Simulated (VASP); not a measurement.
# V (Im-3m) in VASP: further runs

The runs below take V through single point, with r2SCAN.

Everything below comes from runs of VASP 6.6.1. Logs are shortened: lines on timing, memory, paths and dates and some standing lists are left out, and cuts for length are marked.

## 1. The cell of the first run

Symmetry: Im-3m, No. 229, cubic system. The conventional cell has a = 2.859 Å, b = 2.859 Å, c = 2.859 Å, α = 90.00°, β = 90.00°, γ = 90.00°. Within 3.3 Å of V (site symmetry m-3m) lie 14 V at 2.48 to 2.86 Å.

## 2. Single point, r2SCAN (11.69 Å³/atom)

POSCAR

```
V
1.0
   -1.4295386537      1.4295386537      1.4295386537
    1.4295386537     -1.4295386537      1.4295386537
    1.4295386537      1.4295386537     -1.4295386537
V
1
Direct
    0.0000000000      0.0000000000      0.0000000000
```

INCAR.step1

```
PREC = Accurate
ENCUT = 520
ISMEAR = -1
SIGMA = 0.1
LREAL = F
LASPH = T
NELM = 60
NBANDS = 12
GGA = PE
ALGO = Normal
EDIFF = 1E-4
LWAVE = T
LCHARG = F
```

INCAR.step2

```
PREC = Accurate
ENCUT = 520
EDIFF = 1E-6
ISMEAR = -1
SIGMA = 0.1
LREAL = F
LASPH = T
NELM = 60
ALGO = Normal
ISIF = 2
LWAVE = F
LCHARG = F
METAGGA = R2SCAN
LMIXTAU = T
NBANDS = 12
ISTART = 1
```

KPOINTS

```
regular mesh
0
Gamma
  24 24 24
```

Potentials or basis: VASP PAW PBE potentials, release 64 (V_sv).

Started as:

```bash
cat potpaw_PBE.64/V_sv/POTCAR > POTCAR
cp INCAR.step1 INCAR
mpirun -np 1 vasp_std > vasp.out
cp INCAR.step2 INCAR
mpirun -np 1 vasp_std > vasp.out
```

OUTCAR:

```text
PREC = Accurate
   ENCUT = 520
   EDIFF = 1E-6
   ISMEAR = -1
   LREAL = F
   LASPH = T
   NELM = 60
   ISIF = 2
   METAGGA = R2SCAN
   ISTART = 1

 ion  position               nearest neighbor table
   1  0.000  0.000  0.000-

  LATTYP: Found a body centered cubic cell.
 ALAT       =     2.8590773074

  Lattice vectors:

 A1 = (  -1.4295386537,   1.4295386537,   1.4295386537)
 A2 = (   1.4295386537,  -1.4295386537,   1.4295386537)
 A3 = (   1.4295386537,   1.4295386537,  -1.4295386537)

Analysis of symmetry for initial positions (statically):
=====================================================================
 Subroutine PRICEL returns:
 Original cell was already a primitive cell.

 Routine SETGRP: Setting up the symmetry group for a
 body centered cubic supercell.

 Subroutine GETGRP returns: Found 48 space group operations
 (whereof 48 operations were pure point group operations)
 out of a pool of 48 trial point group operations.

The static configuration has the point symmetry O_h .

Analysis of symmetry for dynamics (positions and initial velocities):
=====================================================================
 Subroutine PRICEL returns:
 Original cell was already a primitive cell.

 Routine SETGRP: Setting up the symmetry group for a
 body centered cubic supercell.

 Subroutine GETGRP returns: Found 48 space group operations
 (whereof 48 operations were pure point group operations)
 out of a pool of 48 trial point group operations.

The dynamic configuration has the point symmetry O_h .

 Subroutine INISYM returns: Found 48 space group operations
 (whereof 48 operations are pure point group operations),
 and found     1 'primitive' translations

----------------------------------------------------------------------------------------

                                     Primitive cell

  volume of cell :      11.6855

  direct lattice vectors                    reciprocal lattice vectors
    -1.429538654  1.429538654  1.429538654     0.000000000  0.349763190  0.349763190
     1.429538654 -1.429538654  1.429538654     0.349763190  0.000000000  0.349763190
     1.429538654  1.429538654 -1.429538654     0.349763190  0.349763190  0.000000000

  length of vectors
     2.476033580  2.476033580  2.476033580     0.494639847  0.494639847  0.494639847

  position of ions in fractional coordinates (direct lattice)
     0.000000000  0.000000000  0.000000000

  ion indices of the primitive-cell ions
   primitive index   ion index
                 1           1

----------------------------------------------------------------------------------------

 KPOINTS: regular mesh

Automatic generation of k-mesh.
 Grid dimensions read from file:
 generate k-points for:   24   24   24

 Generating k-lattice:

  Cartesian coordinates                     Fractional coordinates (reciprocal lattice)
     0.000000000  0.014573466  0.014573466     0.041666667  0.000000000  0.000000000
     0.014573466  0.000000000  0.014573466     0.000000000  0.041666667  0.000000000
     0.014573466  0.014573466  0.000000000     0.000000000  0.000000000  0.041666667

  Length of vectors
     0.020609994  0.020609994  0.020609994

  Shift w.r.t. Gamma in fractional coordinates (k-lattice)
     0.000000000  0.000000000  0.000000000

 Subroutine IBZKPT returns following result:
 ===========================================

 Found    413 irreducible k-points:

 Following reciprocal coordinates:
            Coordinates               Weight
  0.000000  0.000000  0.000000      1.000000
  0.041667  0.000000  0.000000     12.000000
  0.083333  0.000000  0.000000     12.000000
  0.125000  0.000000  0.000000     12.000000
  0.166667  0.000000  0.000000     12.000000
  0.208333  0.000000  0.000000     12.000000
[... 16 lines left out ...]
  0.416667  0.041667 -0.000000     48.000000
  0.458333  0.041667  0.000000     48.000000
 [... further k-points ...]
   k-points           NKPTS =    413   k-points in BZ     NKDIM =    413   number of bands    NBANDS=     12
   number of dos      NEDOS =    301   number of ions     NIONS =      1
   total plane-waves  NPLWV =   5832
   dimension x,y,z NGX =    18 NGY =   18 NGZ =   18
   dimension x,y,z NGXF=    36 NGYF=   36 NGZF=   36
   ions per type =               1
   NGX,Y,Z   is equivalent  to a cutoff of  12.09, 12.09, 12.09 a.u.
   NGXF,Y,Z  is equivalent  to a cutoff of  24.17, 24.17, 24.17 a.u.
 SYSTEM =  unknown system
   PREC   = accura    normal or accurate (medium, high low for compatibility)
   ISTART =      1    job   : 0-new  1-cont  2-samecut
   ICHARG =      0    charge: 1-file 2-atom 10-const
   ISPIN  =      1    spin polarized calculation?
   LNONCOLLINEAR =      F non collinear calculations
   LSORBIT =      F    spin-orbit coupling
   LASPH  =      T    aspherical Exc in radial PAW
   ENCUT  =  520.0 eV  38.22 Ry    6.18 a.u.   4.60  4.60  4.60*2*pi/ulx,y,z
   NELM   =     60;   NELMIN=  2; NELMDL=  0     # of ELM steps
   EDIFF  = 0.1E-05   stopping-criterion for ELM
   LREAL  =      F    real-space projection
   EDIFFG = 0.1E-04   stopping-criterion for IOM
   NSW    =      0    number of steps for IOM
   IBRION =     -1    ionic relax: 0-MD 1-quasi-New 2-CG
   NFREE  =      0    steps in history (QN), initial steepest desc. (CG)
   ISIF   =      2    stress and relaxation
   ISYM   =      2    0-nonsym 1-usesym 2-fastsym
   POTIM  = 0.5000    time-step for ionic-motion
   TEBEG  =    0.0;   TEEND  =   0.0 temperature during run
   PSTRESS=    0.0 pullay stress
   NELECT =      13.0000    total number of electrons
   NUPDOWN=      -1.0000    fix difference up-down
   EMIN   =  10.00;   EMAX   =-10.00  energy-range for DOS
   EFERMI =   0.00;   METHOD = LEGACY
   ISMEAR =    -1;   SIGMA  =   0.10  broadening in eV -4-tet -1-fermi 0-gaus
   EFERMI_NEDOS =   21; number of points for ismear=-14 and -15
   IALGO  =     38    algorithm
   IMIX   =      4    mixing-type and parameters
     AMIX     =   0.40;   BMIX     =  1.00
     AMIX_MAG =   1.60;   BMIX_MAG =  1.00
  volume/ion in A,a.u.               =      11.69        78.86
  Fermi-wavevector in a.u.,A,eV,Ry     =   1.696316  3.205572 39.150593  2.877487
  Thomas-Fermi vector in A             =   2.777201
   LORBIT       =      0    0 simple, 1 ext, 2 COOP (PROOUT), +10 PAW based schemes
   METAGGA = R2SCAN    functional components
   LHFCALC =     F    Hartree Fock is set to
   AEXX    =    0.0000 exact exchange contribution
   IVDW    =     0    specifies the selected vdW correction
   LEPSILON=     F    determine dielectric tensor
   LRPA    =     F    only Hartree local field effects (RPA)
 non-spin polarized calculation
  energy-cutoff  :      520.00
  volume of cell :       11.69
 maximum number of plane-waves:       329
   NGX =  9   NGY =  9   NGZ =  9

 number of electron      12.9999985 magnetization

 Free energy of the ion-electron system (eV)
  ---------------------------------------------------
  ext. energy  EPLUGINS =         0.00000000
  ---------------------------------------------------
  free energy    TOTEN  =       -14.00535218 eV

  energy without entropy =      -13.95912111  energy(sigma->0) =      -13.98223665

 E-fermi :  11.5810     XC(G=0): -14.9509

 val. band max:       11.5780151467   @ k =   0.3333   0.1667   0.0833
 cond. band min:      11.5836671113   @ k =   0.2917   0.0417   0.0000
 fundamental gap:      0.0056519646
 Fermi energy:        11.5809953398

 k-point     1 :       0.0000    0.0000    0.0000
  band No.  band energies     occupation
      1     -54.6000      2.00000
      2     -26.4539      2.00000
      3     -26.4539      2.00000
      4     -26.4539      2.00000
      5       4.2496      2.00000
      6      12.0675      0.01530
      7      12.0676      0.01529
      8      12.0676      0.01529
      9      14.6405      0.00000
     10      14.6405      0.00000
     11      33.9155      0.00000
     12      33.9155      0.00000

 k-point     2 :       0.0417    0.0000    0.0000
  band No.  band energies     occupation
      1     -54.5941      2.00000
      2     -26.4802      2.00000
      3     -26.4615      2.00000
      4     -26.4542      2.00000
      5       4.3342      2.00000
      6      12.0279      0.02267
      7      12.0590      0.01665
      8      12.1303      0.00820
      9      14.5912      0.00000
     10      14.6425      0.00000
     11      33.8341      0.00000
     12      33.9223      0.00000

 k-point     3 :       0.0833    0.0000    0.0000
  band No.  band energies     occupation
      1     -54.5765      2.00000
      2     -26.5570      2.00000
      3     -26.4839      2.00000
      4     -26.4550      2.00000
      5       4.5833      2.00000
      6      11.9128      0.06991
      7      12.0260      0.02309
      8      12.3164      0.00128
      9      14.4632      0.00000
     10      14.6494      0.00000
     11      33.5739      0.00000
     12      33.9111      0.00000

 k-point     4 :       0.1250    0.0000    0.0000
  band No.  band energies     occupation
      1     -54.5486      2.00000
      2     -26.6780      2.00000
      3     -26.5193      2.00000
      4     -26.4563      2.00000
      5       4.9817      2.00000
      6      11.7344      0.35487
      7      11.9499      0.04878
      8      12.6192      0.00006
      9      14.3103      0.00000
     10      14.6640      0.00000
     11      33.0976      0.00000
     12      33.7939      0.00000

 k-point     5 :       0.1667    0.0000    0.0000
  band No.  band energies     occupation
      1     -54.5120      2.00000
      2     -26.8339      2.00000
      3     -26.5651      2.00000
      4     -26.4580      2.00000
      5       5.5024      2.00000
      6      11.5097      1.34210
      7      11.8172      0.17219
      8      13.0274      0.00000
      9      14.1971      0.00000
     10      14.6898      0.00000
     11      32.3716      0.00000
     12      33.4700      0.00000
[... 228 lines left out ...]
      1     -54.3103      2.00000
      2     -27.6334      2.00000
      3     -26.8108      2.00000
      4     -26.4775      2.00000
      5       7.7037      2.00000
      6      10.4351      1.99998
      7      11.9739      0.03858
      8      14.4626      0.00000
      9      15.0194      0.00000
     10      15.6721      0.00000
     11      26.9009      0.00000
     12      30.2940      0.00000

 k-point    22 :       0.3750    0.0417    0.0000
  band No.  band energies     occupation
      1     -54.2768      2.00000
      2     -27.7595      2.00000
      3     -26.8515      2.00000
      4     -26.4792      2.00000
      5       7.7677      2.00000
      6      10.2744      2.00000
      7      12.5335      0.00015
      8      14.5751      0.00000
      9      15.1048      0.00000
     10      16.1954      0.00000
     11      25.6920      0.00000
     12      29.7362      0.00000

 k-point    23 :       0.4167    0.0417   -0.0000
  band No.  band energies     occupation
      1     -54.2530      2.00000
      2     -27.8480      2.00000
      3     -26.8801      2.00000
      4     -26.4805      2.00000
      5       7.7546      2.00000
      6      10.1632      2.00000
      7      13.0851      0.00000
      8      14.6365      0.00000
      9      15.1911      0.00000
     10      16.5945      0.00000
     11      24.7395      0.00000
     12      29.3431      0.00000

 k-point    24 :       0.4583    0.0417    0.0000
  band No.  band energies     occupation
      1     -54.2407      2.00000
      2     -27.8936      2.00000
      3     -26.8949      2.00000
      4     -26.4811      2.00000
      5       7.7322      2.00000
      6      10.1065      2.00000
      7      13.4356      0.00000
      8      14.6477      0.00000
      9      15.2534      0.00000
     10      16.8137      0.00000
     11      24.2006      0.00000
     12      29.1400      0.00000

 [... further k-points ...]
[... 5 lines left out ...]
  --------------------------------------------------------------------------------------
  -------------------------------------------------------------------------------------
  Total        2.3636571      2.3636571      2.3636571     -0.0000000     -0.0000000      0.0000000
  in kB      324.0763557    324.0763557    324.0763557     -0.0000000     -0.0000000      0.0000000
  external PRESSURE =     324.0763557 kB  Pullay stress =       0.0000000 kB

 VOLUME and BASIS-vectors are now :
 -----------------------------------------------------------------------------
  energy-cutoff  :      520.00
  volume of cell :       11.69
      direct lattice vectors                 reciprocal lattice vectors
    -1.429538654  1.429538654  1.429538654     0.000000000  0.349763190  0.349763190
     1.429538654 -1.429538654  1.429538654     0.349763190  0.000000000  0.349763190
     1.429538654  1.429538654 -1.429538654     0.349763190  0.349763190  0.000000000

 POSITION                                       TOTAL-FORCE (eV/Angst)
 -----------------------------------------------------------------------------------
      0.00000      0.00000      0.00000         0.000000     -0.000000     -0.000000
 -----------------------------------------------------------------------------------
    total drift:                                0.000000      0.000000      0.000000

  FREE ENERGIE OF THE ION-ELECTRON SYSTEM (eV)
  ---------------------------------------------------
  free  energy   TOTEN  =       -14.0053521784 eV

  energy  without entropy=      -13.9591211118  energy(sigma->0) =      -13.98223665
```

Wall time 2.5 min (1 thread of Intel Xeon 8481C, shared host); peak memory 0.17 GiB.

Results:

- Free energy: -14.0054 eV
- Pressure: 32.4 GPa
- Band gap on the k mesh: zero (an odd number of electrons rules out a gap without spin polarisation)

Caveat: the cell stands under pressure; the PAW data sets were made with another functional, which shifts forces and pressure a little.

## 3. Single point, r2SCAN (12.22 Å³/atom)

This run uses another cell than the first one, of 12.22 Å³/atom.

POSCAR

```
V
1.0
   -1.4508781976      1.4508781976      1.4508781976
    1.4508781976     -1.4508781976      1.4508781976
    1.4508781976      1.4508781976     -1.4508781976
V
1
Direct
    0.0000000000      0.0000000000      0.0000000000
```

INCAR.step1

```
  PREC = Accurate
  ENCUT = 520
  ISMEAR = -1
  SIGMA = 0.1
  LREAL = False
  LASPH = True
  NELM = 80
  NBANDS = 12
  GGA = PE
  ALGO = Normal
  EDIFF = 1E-4
  LWAVE = True
  LCHARG = False
```

INCAR.step2

```
  PREC = Accurate
  ENCUT = 520
  EDIFF = 1E-6
  ISMEAR = -1
  SIGMA = 0.1
  LREAL = False
  LASPH = True
  NELM = 80
  ALGO = Normal
  ISIF = 2
  LWAVE = False
  LCHARG = False
  METAGGA = R2SCAN
  LMIXTAU = True
  NBANDS = 12
  ISTART = 1
```

KPOINTS

```
Automatic mesh
0
Gamma
  24 24 24
```

Potentials or basis: VASP PAW PBE potentials, release 64 (V_sv).

Started as:

```bash
cat potpaw_PBE.64/V_sv/POTCAR > POTCAR
cp INCAR.step1 INCAR
mpirun -np 1 vasp_std > vasp.out
cp INCAR.step2 INCAR
mpirun -np 1 vasp_std > vasp.out
```

It took 3.1 min on 1 thread of Intel Xeon 8481C, shared host; peak memory 0.18 GiB.

The run converged. Its results:

- Free energy: -14.0913 eV
- Pressure: 19.8 GPa
- Band gap on the k mesh: zero (an odd number of electrons rules out a gap without spin polarisation)

Levels at points of the mesh, in eV from the Fermi level:
| k point | band 4 | band 5 | band 6 | band 7 | band 8 | band 9 | band 10 | band 11 |
| --- | --- | --- | --- | --- | --- | --- | --- | --- |
| (0.00, 0.00, 0.00) | -38.18 | -7.27 | 0.49 | 0.49 | 0.49 | 2.93 | 2.93 | 21.99 |
| (0.50, 0.00, 0.00) | -38.19 | -3.72 | -1.38 | 1.91 | 2.94 | 3.39 | 4.85 | 11.91 |
| (0.50, 0.50, 0.50) | -39.03 | -3.64 | -3.64 | 4.38 | 4.38 | 4.38 | 11.63 | 11.63 |

Caveat: the cell stands under pressure; the PAW data sets were made with another functional, which shifts forces and pressure a little.

(Part 1 of 2 ends here.)
